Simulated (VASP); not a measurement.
# Se (P3_121) in VASP: further runs

Se is run at these levels: pbesol exchange, pbe correlation, BLYP+D4; tasks: single point, phonons.

Everything below comes from runs of VASP 6.6.1. Logs are shortened: lines on timing, memory, paths and dates and some standing lists are left out, and cuts for length are marked.

## 1. The cell of the first run

It takes space group P3_121 (No. 152, trigonal). The conventional cell has a = 4.366 Å, b = 4.366 Å, c = 4.954 Å, α = 90.00°, β = 90.00°, γ = 120.00°. Se (site symmetry 2) has 2 Se at 2.37 Å within 3.1 Å.

## 2. Single point, pbesol exchange, pbe correlation, collinear spin

File POSCAR:

```
Se
1.0
    4.3662000000      0.0000000000      0.0000000000
   -2.1831000000      3.7812401180      0.0000000000
    0.0000000000      0.0000000000      4.9536000000
Se
3
Direct
    0.7746000000      0.7746000000      0.0000000000
    0.0000000000      0.2254000000      0.6666666667
    0.2254000000      0.0000000000      0.3333333333
```

File INCAR.step1:

```
PREC = Accurate
ENCUT = 400
EDIFF = 1E-6
ISMEAR = -1
SIGMA = 0.01
LREAL = F
LASPH = T
NELM = 200
ALGO = Normal
ISIF = 2
LWAVE = F
LCHARG = T
ISPIN = 2
MAGMOM = 0.5 -0.5 0.5
GGA = LIBXC
LIBXC1 = GGA_X_PBE_SOL
LIBXC2 = GGA_C_PBE
NBANDS = 20
GGA_COMPAT = F
NEDOS = 2001
LORBIT = 11
```

File KPOINTS.step1:

```
Automatic mesh
0
Gamma
  7 7 6
```

File INCAR.step2:

```
PREC = Accurate
ENCUT = 400
EDIFF = 1E-6
ISMEAR = -5
SIGMA = 0.01
LREAL = F
LASPH = T
NELM = 200
ALGO = Normal
ISIF = 2
LWAVE = F
LCHARG = F
ISPIN = 2
MAGMOM = 0.5 -0.5 0.5
LORBIT = 11
GGA = LIBXC
LIBXC1 = GGA_X_PBE_SOL
LIBXC2 = GGA_C_PBE
NEDOS = 1001
ICHARG = 11
GGA_COMPAT = F
```

File KPOINTS.step2:

```
Automatic mesh
0
Gamma
  11 11 9
```

Potentials or basis: VASP PAW PBE potentials, release 64 (Se).

Launch:

```
$ cat potpaw_PBE.64/Se/POTCAR > POTCAR
$ cp INCAR.step1 INCAR
$ cp KPOINTS.step1 KPOINTS
$ mpirun -np 1 vasp_std > vasp.out
$ cp INCAR.step2 INCAR
$ cp KPOINTS.step2 KPOINTS
$ mpirun -np 1 vasp_std > vasp.out
```

OUTCAR:

```text
PREC = Accurate
   ENCUT = 400
   EDIFF = 1E-6
   ISMEAR = -5
   LREAL = F
   LASPH = T
   NELM = 200
   ISIF = 2
   ISPIN = 2
   LORBIT = 11
   GGA = LIBXC
   ICHARG = 11

 ion  position               nearest neighbor table
   1  0.775  0.775  0.000-   2 2.37   3 2.37
   2  0.000  0.225  0.667-   1 2.37   3 2.37
   3  0.225  0.000  0.333-   1 2.37   2 2.37

  LATTYP: Found a hexagonal cell.
 ALAT       =     4.3662000000
 C/A-ratio  =     1.1345334616

  Lattice vectors:

 A1 = (   4.3662000000,   0.0000000000,   0.0000000000)
 A2 = (  -2.1831000000,   3.7812401180,   0.0000000000)
 A3 = (   0.0000000000,   0.0000000000,   4.9536000000)

Analysis of symmetry for initial positions (statically):
=====================================================================
 Subroutine PRICEL returns:
 Original cell was already a primitive cell.

 Routine SETGRP: Setting up the symmetry group for a
 hexagonal supercell.

 Subroutine GETGRP returns: Found  6 space group operations
 (whereof  2 operations were pure point group operations)
 out of a pool of 24 trial point group operations.

The static configuration has the point symmetry C_2 .
 The point group associated with its full space group is D_3 .

Analysis of symmetry for dynamics (positions and initial velocities):
=====================================================================
 Subroutine PRICEL returns:
 Original cell was already a primitive cell.

 Routine SETGRP: Setting up the symmetry group for a
 hexagonal supercell.

 Subroutine GETGRP returns: Found  6 space group operations
 (whereof  2 operations were pure point group operations)
 out of a pool of 24 trial point group operations.

The dynamic configuration has the point symmetry C_2 .
 The point group associated with its full space group is D_3 .

Analysis of structural, dynamic, and magnetic symmetry:
=====================================================================
 Subroutine PRICEL returns:
 Original cell was already a primitive cell.

 Routine SETGRP: Setting up the symmetry group for a
 hexagonal supercell.

 Subroutine GETGRP returns: Found  2 space group operations
 (whereof  1 operations were pure point group operations)
 out of a pool of 24 trial point group operations.

The overall configuration has the point symmetry C_1 .
 The point group associated with its full space group is C_2 .

 Subroutine INISYM returns: Found  2 space group operations
 (whereof  1 operations are pure point group operations),
 and found     1 'primitive' translations

----------------------------------------------------------------------------------------
[... 148 lines left out ...]
 fundamental gap:      1.1193084222
 Fermi energy:         2.6304864694

 spin component 1

 k-point     1 :       0.0000    0.0000    0.0000
  band No.  band energies     occupation
      1     -13.2317      1.00000
      2      -9.0824      1.00000
      3      -9.0824      1.00000
      4      -1.2218      1.00000
      5      -1.2218      1.00000
      6      -1.1606      1.00000
      7       0.5563      1.00000
      8       0.5563      1.00000
      9       2.2286      1.00000
     10       4.4881      0.00000
     11       4.4881      0.00000
     12       4.7631      0.00000
     13       8.5620      0.00000
[... 356 lines left out ...]
      2      -9.5657      1.00000
      3      -9.0720      1.00000
      4      -2.5516      1.00000
      5      -2.1667      1.00000
      6      -0.7703      1.00000
      7      -0.3004      1.00000
      8       0.7175      1.00000
      9       1.4838      1.00000
     10       4.6380      0.00000
     11       5.1315      0.00000
     12       6.6820      0.00000
     13       7.8684      0.00000

 [... further k-points ...]

 spin component 2

 k-point     1 :       0.0000    0.0000    0.0000
  band No.  band energies     occupation
      1     -13.2317      1.00000
      2      -9.0824      1.00000
      3      -9.0824      1.00000
      4      -1.2218      1.00000
      5      -1.2218      1.00000
      6      -1.1606      1.00000
      7       0.5563      1.00000
      8       0.5563      1.00000
      9       2.2287      1.00000
     10       4.4881      0.00000
     11       4.4881      0.00000
     12       4.7631      0.00000
     13       8.5608      0.00000
[... 356 lines left out ...]
      2      -9.5657      1.00000
      3      -9.0720      1.00000
      4      -2.5516      1.00000
      5      -2.1667      1.00000
      6      -0.7703      1.00000
      7      -0.3004      1.00000
      8       0.7175      1.00000
      9       1.4838      1.00000
     10       4.6380      0.00000
     11       5.1315      0.00000
     12       6.6820      0.00000
     13       7.8684      0.00000

 [... further k-points ...]

------------------------ aborting loop because EDIFF is reached ----------------------------------------

  FORCE on cell =-STRESS in cart. coord.  units (eV):
  Direction    XX          YY          ZZ          XY          YZ          ZX
  --------------------------------------------------------------------------------------
  -------------------------------------------------------------------------------------
  Total       -0.3656856     -0.3656448      0.2964087     -0.0000353     -0.0000353     -0.0000610
  in kB       -7.1640670     -7.1632684      5.8068774     -0.0006916     -0.0006907     -0.0011958
  external PRESSURE =      -2.8401527 kB  Pullay stress =       0.0000000 kB

 VOLUME and BASIS-vectors are now :
 -----------------------------------------------------------------------------
  energy-cutoff  :      400.00
  volume of cell :       81.78
      direct lattice vectors                 reciprocal lattice vectors
     4.366200000  0.000000000  0.000000000     0.229032110  0.132231751  0.000000000
    -2.183100000  3.781240118  0.000000000     0.000000000  0.264463501  0.000000000
     0.000000000  0.000000000  4.953600000     0.000000000  0.000000000  0.201873385

 POSITION                                       TOTAL-FORCE (eV/Angst)
 -----------------------------------------------------------------------------------
      1.69103      2.92895      0.00000        -0.138254     -0.239483     -0.000047
     -0.49207      0.85229      3.30240        -0.138271      0.239492      0.000000
      0.98414      0.00000      1.65120         0.276525     -0.000010      0.000047
 -----------------------------------------------------------------------------------
    total drift:                               -0.000058      0.000009     -0.000000

  FREE ENERGIE OF THE ION-ELECTRON SYSTEM (eV)
  ---------------------------------------------------
  free  energy   TOTEN  =       -11.5763232422 eV

  energy  without entropy=      -11.5763232422  energy(sigma->0) =      -11.57632324

 total charge

# of ion       s       p       d       tot
------------------------------------------
    1        1.511   2.166   0.059   3.736
    2        1.511   2.166   0.059   3.736
    3        1.511   2.166   0.059   3.736
--------------------------------------------------
tot          4.532   6.499   0.176  11.207

 magnetization (x)

# of ion       s       p       d       tot
------------------------------------------
    1        0.000   0.000   0.000   0.000
    2        0.000  -0.000  -0.000  -0.000
    3        0.000   0.000   0.000   0.000
--------------------------------------------------
tot          0.000   0.000  -0.000   0.000
```

It took 2.1 min on 1 thread of AMD EPYC 9R45 (Zen 5), shared host; peak memory 0.37 GiB.

Results:

```
Net moment                                            : 0.00 μB per cell
Valence electrons inside the program's atomic spheres : Se 3.74
```

Levels at points of the mesh, in eV from the valence-band top:
Spin up:
```csv
k point,band 7,band 8,band 9,band 10,band 11,band 12
"(0.00, 0.00, 0.00)",-2.07,-2.07,-0.40,1.86,1.86,2.13
```
Spin down:
```
           k point  band 6  band 7  band 8  band 9  band 10  band 11  band 12  band 13
(0.00, 0.00, 0.00)   -3.79   -2.07   -2.07   -0.40     1.86     1.86     2.13     5.93
```

Caveat: the PAW data sets were made with another functional, which shifts forces and pressure a little.

## 3. Phonons, BLYP+D4

File INCAR:

```
PREC     = Accurate       # precision mode
ENCUT    = 520            # plane-wave cutoff, eV
EDIFF    = 1E-8           # SCF threshold, eV
ISMEAR   = 0              # smearing method
SIGMA    = 0.01           # smearing width, eV
LREAL    = False          # projectors in reciprocal space
LASPH    = True           # aspherical terms in the spheres
NELM     = 60             # most SCF steps
ALGO     = Normal         # electronic algorithm
ISIF     = 2              # what is computed and relaxed
LWAVE    = False          # write WAVECAR
LCHARG   = False          # write CHGCAR
GGA      = B5             # functional
ALDAX    = 1.0          
AGGAX    = 1.0          
AGGAC    = 1.0          
ALDAC    = 0.0          
IVDW     = 13             # dispersion correction
VDW_S6   = 1.0          
VDW_S8   = 2.34076671   
VDW_A1   = 0.44488865   
VDW_A2   = 4.0933009    
NBANDS   = 16             # bands
IBRION   = 6              # ionic algorithm
NFREE    = 2            
POTIM    = 0.015          # step
NSW      = 1              # ionic steps
```

File KPOINTS:

```
Automatic mesh
0
Gamma
  7 7 6
```

POSCAR is that of step 2.

Potentials or basis: VASP PAW PBE potentials, release 64 (Se).

Launch:

```
$ cat potpaw_PBE.64/Se/POTCAR > POTCAR
$ mpirun -np 1 vasp_std > vasp.out
```

OUTCAR:

```text
PREC = Accurate
   ENCUT = 520
   EDIFF = 1E-8
   ISMEAR = 0
   LREAL = False
   LASPH = True
   NELM = 60
   ISIF = 2
   GGA = B5
   IVDW = 13
   IBRION = 6
   NFREE = 2
   POTIM = 0.015
   NSW = 1

 ion  position               nearest neighbor table
   1  0.775  0.775  0.000-   2 2.37   3 2.37
   2  0.000  0.225  0.667-   1 2.37   3 2.37
   3  0.225  0.000  0.333-   1 2.37   2 2.37

[... 872 lines left out ...]
  y     5.11114    10.14638    11.04267     1.45391    -4.34152     2.50568
  z     4.31582    -4.31582     0.00000     2.49174    10.56915     6.10210

 INTERNAL STRAIN TENSOR FOR ION    3 for displacements in x,y,z  (eV/Angst):
          X           Y           Z          XY          YZ          ZX
  --------------------------------------------------------------------------------
  x   -11.71639    -5.90147   -12.75098     0.00000    -5.01226     0.00000
  y     0.00000     0.00000     0.00000    -2.90674    -0.00000    -5.01404
  z    -0.00000     0.00000     0.00000    -4.98348     0.00000   -12.20420

 Eigenvectors and eigenvalues of the dynamical matrix
 ----------------------------------------------------

   1 f  =    7.319179 THz    45.987755 2PiTHz  244.141517 cm-1    30.269677 meV
             X         Y         Z           dx          dy          dz
      1.691029  2.928949  0.000000     0.288675    0.500000    0.000000
     -0.492071  0.852292  3.302400     0.288675   -0.500000   -0.000000
      0.984141  0.000000  1.651200    -0.577350   -0.000000   -0.000000
[... 43 lines left out ...]
   9 f/i=    0.002231 THz     0.014018 2PiTHz    0.074417 cm-1     0.009226 meV
             X         Y         Z           dx          dy          dz
      1.691029  2.928949  0.000000    -0.577075   -0.021527    0.000116
     -0.492071  0.852292  3.302400    -0.577095   -0.022033   -0.000121
      0.984141  0.000000  1.651200    -0.576647   -0.021797    0.000005

 ELASTIC MODULI CONTR FROM IONIC RELAXATION (kBar)
 Direction    XX          YY          ZZ          XY          YZ          ZX
 --------------------------------------------------------------------------------
 XX        -342.3247   -184.6857   -381.4254      0.0000   -158.3337      0.0000
 YY        -184.6857   -342.3247   -381.4254      0.0000    158.3337      0.0000
 ZZ        -381.4254   -381.4254   -552.1155     -0.0000      0.0000      0.0000
 XY           0.0000      0.0000      0.0000    -78.8195     -0.0000   -158.3336
 YZ        -158.3337    158.3337      0.0000      0.0000   -344.3335      0.0000
 ZX          -0.0000     -0.0000      0.0000   -158.3336      0.0000   -344.3333
 --------------------------------------------------------------------------------
```

Wall time 6.3 min (1 thread of Intel Xeon Platinum 8259CL at 2.50GHz (Skylake/Cascade Lake), shared host); peak memory 0.39 GiB.

What came out:

| Property | Result |
| --- | --- |
| Highest phonon frequency at Γ | 244 cm⁻¹ |
| Dispersion energy per atom | -0.664 eV |

Phonon frequencies in cm⁻¹ (negative: imaginary):
```
              q point                   frequencies
(0.000, 0.000, 0.000)  0 0 0 91 136 136 243 243 244
```

Caveat: the cell stands under pressure or tension, which shifts response properties; the PAW data sets were made with another functional, which shifts forces and pressure a little.
